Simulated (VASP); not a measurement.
Wanted: the native input for a VASP 6.6.1 run.

| Property | Result |
| --- | --- |
| Task | single point |
| Functional | PBEsol-based global hybrid with 25 % exact exchange |
| Potentials or basis | VASP PAW PBE potentials, release 64 (Ir) |
| Cutoff | 520 eV |
| k mesh | 6 × 6 × 6 |
| Occupations | fermi-dirac, width 0.05 eV |
| Spin | no spin polarisation |
| Dipole correction | no |
| Grid for exact exchange (PRECFOCK) | Normal |
| Share of exact exchange | 0.25 |
| Further INCAR settings | ALGO = Normal; EDIFF = 1e-06; NBANDS = 10 |

The system is Ir.

```
Ir
1.0
     0.00000    1.91560    1.91560
     1.91560    0.00000    1.91560
     1.91560    1.91560    0.00000
Ir
1
Cartesian
  0.0000 0.0000 0.0000
```

These files were run (other wordings do the same):

POSCAR

```
Ir
1.0
    0.0000000000      1.9156000000      1.9156000000
    1.9156000000      0.0000000000      1.9156000000
    1.9156000000      1.9156000000      0.0000000000
Ir
1
Direct
    0.0000000000      0.0000000000      0.0000000000
```

INCAR.step1

```
ALGO = Normal
EDIFF = 1E-5
ENCUT = 520
GGA = PE
ISIF = 2
ISMEAR = -1
LASPH = T
LCHARG = F
LREAL = F
LWAVE = T
NBANDS = 10
NELM = 80
PREC = Accurate
SIGMA = 0.05
```

INCAR.step2

```
AEXX = 0.25
ALGO = Normal
EDIFF = 1E-6
ENCUT = 520
GGA = PS
ISIF = 2
ISMEAR = -1
ISTART = 1
LASPH = T
LCHARG = F
LHFCALC = T
LREAL = F
LWAVE = F
NBANDS = 10
NELM = 80
PREC = Accurate
PRECFOCK = Normal
SIGMA = 0.05
```

KPOINTS

```
k-points
0
Gamma
  6 6 6
```

Potentials or basis: VASP PAW PBE potentials, release 64 (Ir).

Launch:

```console
$ cat potpaw_PBE.64/Ir/POTCAR > POTCAR
$ cp INCAR.step1 INCAR
$ mpirun -np 1 vasp_std > vasp.out
$ cp INCAR.step2 INCAR
$ mpirun -np 1 vasp_std > vasp.out
```

Results of the run:

```yaml
Pressure: -7.0 GPa
Band_gap_on_the_k_mesh: zero (an odd number of electrons rules out a gap without spin polarisation)
```

Caveat: the k points lie up to 0.47 Å⁻¹ apart, too coarse for converged energies and pressures of a metal; the PAW data sets were made with another functional, which shifts forces and pressure a little; spin-orbit coupling is left out, which moves the levels of the heavy elements.

Run time: 3.5 min on 1 thread of Intel(R) Xeon(R) Platinum 8488C (Sapphire Rapids), with other jobs on the host, peak memory 0.14 GiB.
